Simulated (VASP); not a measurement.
Write the native input for VASP 6.6.1 that does the following.

| Item | Value |
| --- | --- |
| Task | single point |
| Functional | PBE |
| Potentials or basis | VASP PAW PBE potentials, release 64 (Si, O) |
| Cutoff | 520 eV |
| k mesh | 1 × 1 × 1 |
| Occupations | fermi-dirac, width 0.05 eV |
| Spin | no spin polarisation |
| Dipole correction | no |
| Further INCAR settings | LREAL = Auto; ALGO = Normal; EDIFF = 1e-07; NBANDS = 72; ISYM = 0 |

The structure of SiO2 lies in POSCAR:

```
SiO2
1.0
    6.6801160000      0.0097880000     -0.1947280000
    0.0097880000      6.8389880000     -0.1197180000
   -0.1947280000     -0.1197180000      6.8867160000
Si O
7 14
Direct
    0.6888380983      0.3310174944      0.6268148443
    0.0333980335      0.9250188623      0.6202642799
    0.3842747607      0.0182515142      0.5851013880
    0.8443640582      0.1299266814      0.9658835774
    0.8129723878      0.5838909757      0.3584486055
    0.5595862423      0.1302703548      0.2729299155
    0.1326299615      0.2765598930      0.2975406514
    0.8423028369      0.3204646866      0.8188209501
    0.0260840611      0.1359111465      0.1259544183
    0.8992170233      0.9554107678      0.8084691744
    0.1399417361      0.1250507302      0.5125561149
    0.2587005566      0.8445398361      0.6812840637
    0.7020890578      0.5573632278      0.1579835453
    0.3619120011      0.2633833601      0.2501548095
    0.6422948841      0.0854768566      0.0732302474
    0.0425887011      0.4760633739      0.3738916441
    0.4860847547      0.2092506980      0.6986652836
    0.4851249372      0.9329967326      0.3906167920
    0.9051637986      0.8095861374      0.4544564883
    0.6827083265      0.5489768007      0.5626063034
    0.7482946681      0.2030185197      0.4293801131
```

These files were run (other wordings do the same):

INCAR

```
SYSTEM = SiO2
  ALGO = Normal
  EDIFF = 1E-7
  ENCUT = 520
  GGA = PE
  ISIF = 2
  ISMEAR = -1
  ISYM = 0
  LASPH = .TRUE.
  LCHARG = .TRUE.
  LELF = .TRUE.
  LREAL = Auto
  LVHAR = .TRUE.
  LWAVE = .FALSE.
  NBANDS = 72
  NELM = 80
  PREC = Accurate
  SIGMA = 0.05
```

KPOINTS

```
k-points
0
G
  1 1 1
  0 0 0
```

Potentials or basis: VASP PAW PBE potentials, release 64 (Si, O).

Launch:

```bash
$ cat potpaw_PBE.64/Si/POTCAR potpaw_PBE.64/O/POTCAR > POTCAR
$ mpirun -np 1 vasp_gam > vasp.out
```

Results of the run:

```yaml
Pressure: 3.4 GPa
Largest_force: 3.005 eV/Å
Band_gap_on_the_k_mesh: 3.00 eV
```

Caveat: the k points lie up to 0.94 Å⁻¹ apart.

Run time: 24 s on 1 thread of Intel(R) Xeon(R) 6975P-C (Granite Rapids) (shared host), peak memory 0.33 GiB.
